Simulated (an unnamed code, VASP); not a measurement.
## SnGeTe2 in VASP and in the unnamed code

```
Ge Sn Te
1.0
     2.15893    1.24646    7.07572
    -2.15893    1.24646    7.07572
     0.00000   -2.49292    7.07572
Ge Sn Te
1 1 2
Cartesian
  2.1589 1.2465 7.0757
  0.0000 0.0000 10.6136
  0.0000 0.0000 5.4297
  0.0000 0.0000 15.7974
```

Alike in both runs: task single point; functional r2SCAN; k mesh 6 × 6 × 6; no spin polarisation.

|  | VASP | unnamed code |
| --- | --- | --- |
| version | VASP 6.6.1 | unnamed code |
| potentials or method | VASP PAW PBE potentials, release 64 (Ge_d, Sn_d, Te) | plane waves, PAW |
| plane-wave cutoff (eV) | 520 | 500 |
| occupations | gaussian, width 0.01 eV | fixed |
| valence electrons in the cell | 40 | 60 |

The unnamed code gave:

```
gap on the k mesh at the Fermi level (eV) : 0.12
pressure (GPa)                            : 1.6
rms of the force components (eV/Å)        : 0.004
```

Q: Estimate VASP's values.

A: gap on the k mesh at the Fermi level (eV): 0.12; pressure (GPa): 1.6; rms of the force components (eV/Å): 0.006.

VASP's potentials were made for PBE, not for r2SCAN. Atom by atom the forces differ by 0.003 eV/Å (rms over components). VASP's potentials hold 40 valence electrons a cell and the unnamed code's 60, so a difference there can come from the potentials and not from the codes.

Neither program's run includes spin-orbit coupling.

Cost of the runs:

- unnamed code: 11 s of wall time on 2 threads of an Arm Neoverse V1, started by `dft run input.yaml --threads 2 --pin off --max-ram 2764MiB --backend cpu --events-out ev --progress --plain --runs-dir out`.

Each time is that of a single run on a shared host, so it is rough. A run may also have computed things that aren't shown. The unnamed code was a development build. These times show the scale of the cost.
